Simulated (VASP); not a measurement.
A run of VASP 6.6.1:

The input INCAR:

```
ALGO = Normal
EDIFF = 1E-7
ENCUT = 520
GGA = PE
ISIF = 2
ISMEAR = 0
LASPH = T
LCHARG = T
LELF = T
LREAL = F
LVHAR = T
LWAVE = F
NBANDS = 28
NELM = 60
PREC = Accurate
SIGMA = 0.02
```

KPOINTS

```
k-points
0
Gamma
  1 1 1
```

POSCAR

```
BaTiO3
1.0
    3.9841000000      0.0000000000      0.0000000000
    0.0000000000      2.8370500000      2.8458000000
    0.0000000000     -2.8370500000      2.8458000000
Ba Ti O
1 1 3
Direct
    0.0000000000      0.0000000000      0.0000000000
    0.5000000000      0.5079000000      0.5079000000
    0.0000000000      0.4921000000      0.4921000000
    0.5000000000      0.5025100000      0.9937100000
    0.5000000000      0.9937100000      0.5025100000
```

Potentials or basis: VASP PAW PBE potentials, release 64 (Ba_sv, Ti_sv, O).

The run is started by

```console
$ cat potpaw_PBE.64/Ba_sv/POTCAR potpaw_PBE.64/Ti_sv/POTCAR potpaw_PBE.64/O/POTCAR > POTCAR
$ mpirun -np 1 vasp_gam > vasp.out
```

Hardware: 1 thread of Intel(R) Xeon(R) 6975P-C (Granite Rapids), on a shared host.

Estimate the wall time of this run.

Run time: 8.6 s on 1 thread of Intel(R) Xeon(R) 6975P-C (Granite Rapids), with other jobs on the host, peak memory 0.16 GiB. Counts: scf iterations 33, k points 1.
